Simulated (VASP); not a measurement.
Here is a VASP 6.6.1 calculation.

INCAR

```
ALGO = Normal
DIPOL = 0.5 0.5 0.500
EDIFF = 1E-6
ENCUT = 400
GGA = PE
GGA_COMPAT = F
IDIPOL = 3
ISIF = 2
ISMEAR = 0
IVDW = 12
LASPH = T
LCHARG = T
LDIPOL = T
LELF = T
LREAL = F
LVACPOTAV = T
LVHAR = T
LWAVE = F
NBANDS = 16
NELM = 120
NELMDL = -8
PREC = Accurate
SIGMA = 0.02
```

KPOINTS

```
k-points
0
Gamma
  9 9 1
```

Contents of POSCAR:

```
GaAs
1.0
    3.9670000000      0.0000000000      0.0000000000
   -1.9835000000      3.4355227768      0.0000000000
    0.0000000000      0.0000000000     28.0000000000
Ga As
1 1
Direct
    0.3333333333      0.6666666667      0.5101964286
    0.6666666667      0.3333333333      0.4898035714
```

Potentials or basis: VASP PAW PBE potentials, release 64 (Ga_d, As).

Command:

```bash
$ cat potpaw_PBE.64/Ga_d/POTCAR potpaw_PBE.64/As/POTCAR > POTCAR
$ mpirun -np 1 vasp_std > vasp.out
```

**Question.** What does it give for the dispersion energy per atom?

**Answer.** -0.137 eV.

**Question.** What does it give for the band gap on the k mesh?

**Answer.** 1.47 eV (least direct gap 1.52 eV).

**Question.** Estimate the largest force.

**Answer.** 0.153 eV/Å.

Forces on the atoms (eV/Å):
```
Ga   0.000  0.000  0.153
As   0.000  0.000 -0.153
```

The PBE+D3(BJ) single point behind this (2 atoms in its input) took 1.8 min of wall time on one MPI rank of Intel Xeon (Emerald Rapids). The host was shared, so the time is rough.
